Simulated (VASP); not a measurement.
# ZrO2: single point with PBEsol

The system is ZrO2.

```
CELL_PARAMETERS angstrom
5.11414 0.00000 0.00000
0.00000 5.16738 0.00000
-0.84207 0.00000 5.21989
ATOMIC_POSITIONS crystal
Zr 0.27620 0.46030 0.70900
Zr 0.72380 0.96030 0.79100
Zr 0.72380 0.53970 0.29100
Zr 0.27620 0.03970 0.20900
O 0.06940 0.16850 0.84630
O 0.93060 0.66850 0.65370
O 0.93060 0.83150 0.15370
O 0.06940 0.33150 0.34630
O 0.44900 0.74410 0.97920
O 0.55100 0.24410 0.52080
O 0.55100 0.25590 0.02080
O 0.44900 0.75590 0.47920
```

```yaml
Program: VASP 6.6.1
Task: single point
Functional: PBEsol
Potentials_or_basis: VASP PAW PBE potentials, release 64 (Zr_sv, O)
Cutoff: 600 eV
k_mesh: 5 × 5 × 5
Occupations: fermi-dirac, width 0.05 eV
Spin: no spin polarisation
Dipole_correction: no
Further_INCAR_settings: ALGO = Normal; EDIFF = 1e-06; NBANDS = 60
```

```json
{
  "Pressure": "3.4 GPa",
  "Largest force": "0.207 eV/Å",
  "Band gap on the k mesh": "3.69 eV (least direct gap 3.74 eV)"
}
```

Forces in eV/Å, atoms in the order of the input:
```
Zr   0.136 -0.103  0.117
Zr  -0.136 -0.103 -0.117
Zr  -0.136  0.103 -0.117
Zr   0.136  0.103  0.117
O   -0.051 -0.009 -0.070
O    0.051 -0.009  0.070
O    0.051  0.009  0.070
O   -0.051  0.009 -0.070
O   -0.040 -0.101  0.004
O    0.040 -0.101 -0.004
O    0.040  0.101 -0.004
O   -0.040  0.101  0.004
```

Stress tensor (GPa, compression positive):
```
 3.41  0.00 -0.39
 0.00  3.96  0.00
-0.39  0.00  2.84
```

Levels at points of the mesh, in eV from the valence-band top:
```csv
k point,band 44,band 45,band 46,band 47,band 48,band 49,band 50,band 51,band 52,band 53
"(0.00, 0.00, 0.00)",-0.82,-0.60,-0.49,-0.20,0.00,4.04,4.42,4.70,4.99,5.09
```

Run time: 3.1 min on 1 thread of Intel(R) Xeon(R) 6975P-C (Granite Rapids), on a shared host, peak memory 0.43 GiB.

Caveat: the cell stands under pressure; the PAW data sets were made with another functional, which shifts forces and pressure a little. PBEsol gaps usually lie below the measured ones, often by a third to a half.
